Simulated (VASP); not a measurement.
A run of VASP 6.6.1:

The input POSCAR:

```
AgPb2
1.0
   -0.0010791000     -0.0008025900      5.9374812900
    3.6393202800     -3.6393771800      2.9685714500
    3.6396566900      3.6386344900     -2.9698941200
Ag Pb
2 4
Direct
    0.2507020000      0.9867130000      0.9926780000
    0.7675480000      0.0062270000      0.0102590000
    0.6560370000      0.5068750000      0.8065730000
    0.1509140000      0.1928430000      0.5115380000
    0.3474510000      0.4984710000      0.1855550000
    0.8612630000      0.7978380000      0.5132180000
```

The input INCAR.step1:

```
PREC = Accurate
ENCUT = 520
ISMEAR = -5
SIGMA = 0.1
LREAL = False
LASPH = True
NELM = 100
LMAXMIX = 4
NBANDS = 48
GGA = PE
ALGO = Normal
EDIFF = 1E-4
LWAVE = True
LCHARG = False
```

INCAR.step2

```
PREC = Accurate
ENCUT = 520
EDIFF = 1E-6
ISMEAR = -1
SIGMA = 0.1
LREAL = False
LASPH = True
NELM = 100
ALGO = Normal
ISIF = 2
LWAVE = False
LCHARG = False
LMAXMIX = 4
METAGGA = R2SCAN
LMIXTAU = True
LORBIT = 11
NBANDS = 48
ISTART = 1
```

File KPOINTS:

```
Automatic mesh
0
Gamma
  4 4 4
```

Potentials or basis: VASP PAW PBE potentials, release 64 (Ag, Pb_d).

Launch:

```bash
$ cat potpaw_PBE.64/Ag/POTCAR potpaw_PBE.64/Pb_d/POTCAR > POTCAR
$ cp INCAR.step1 INCAR
$ mpirun -np 1 vasp_std > vasp.out
$ cp INCAR.step2 INCAR
$ mpirun -np 1 vasp_std > vasp.out
```

Hardware: 1 thread of Intel(R) Xeon(R) 6975P-C (Granite Rapids), with other jobs on the host.

Problem. Estimate the wall time of this run.

Solution. Run time: 8.8 min on 1 thread of Intel(R) Xeon(R) 6975P-C (Granite Rapids), with other jobs on the host, peak memory 0.48 GiB. Counts: k points 36.
